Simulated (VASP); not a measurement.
Input of a VASP 6.6.1 run:

POSCAR

```
Au
1.0
    0.0000000000      2.0750000000      2.0750000000
    2.0750000000      0.0000000000      2.0750000000
    2.0750000000      2.0750000000      0.0000000000
Au
1
Direct
    0.0000000000      0.0000000000      0.0000000000
```

Contents of INCAR.step1:

```
SYSTEM = Au
ALGO = Normal ; EDIFF = 1E-5
ENCUT = 400 ; GGA = PE
GGA_COMPAT = .FALSE. ; ISIF = 2
ISMEAR = -1 ; LASPH = .TRUE.
LREAL = .FALSE. ; LWAVE = .TRUE.
NBANDS = 12 ; NELM = 120
PREC = Accurate ; SIGMA = 0.5
```

The input INCAR.step2:

```
SYSTEM = Au
AEXX = 0.25 ; ALGO = Normal
EDIFF = 1E-6 ; ENCUT = 400
GGA = PE ; GGA_COMPAT = .FALSE.
ISIF = 2 ; ISMEAR = -1
ISTART = 1 ; LASPH = .TRUE.
LCHARG = .TRUE. ; LELF = .TRUE.
LHFCALC = .TRUE. ; LREAL = .FALSE.
LVHAR = .TRUE. ; LWAVE = .FALSE.
NBANDS = 12 ; NELM = 120
PREC = Accurate ; PRECFOCK = Normal
SIGMA = 0.5
```

File KPOINTS:

```
k-points
0
G
  2 2 2
  0 0 0
```

Potentials or basis: VASP PAW PBE potentials, release 64 (Au).

The run is started by

```bash
$ cat potpaw_PBE.64/Au/POTCAR > POTCAR
$ cp INCAR.step1 INCAR
$ mpirun -np 1 vasp_std > vasp.out
$ cp INCAR.step2 INCAR
$ mpirun -np 1 vasp_std > vasp.out
```

Question: What does it give for the band gap on the k mesh?

Answer: Zero (an odd number of electrons rules out a gap without spin polarisation).

Question: Estimate the pressure.

Answer: 34.3 GPa.

Caveat: the k points lie up to 1.31 Å⁻¹ apart, too coarse for converged energies and pressures of a metal; so wide a smearing shifts energies and pressures; the PAW data sets were made with another functional, which shifts forces and pressure a little; spin-orbit coupling is left out, which moves the levels of the heavy elements.

Time and hardware: the PBE0 single point behind this needed 6.6 s of wall time on one MPI rank of Intel Xeon 8481C. The host was shared with other jobs, which can slow a run.
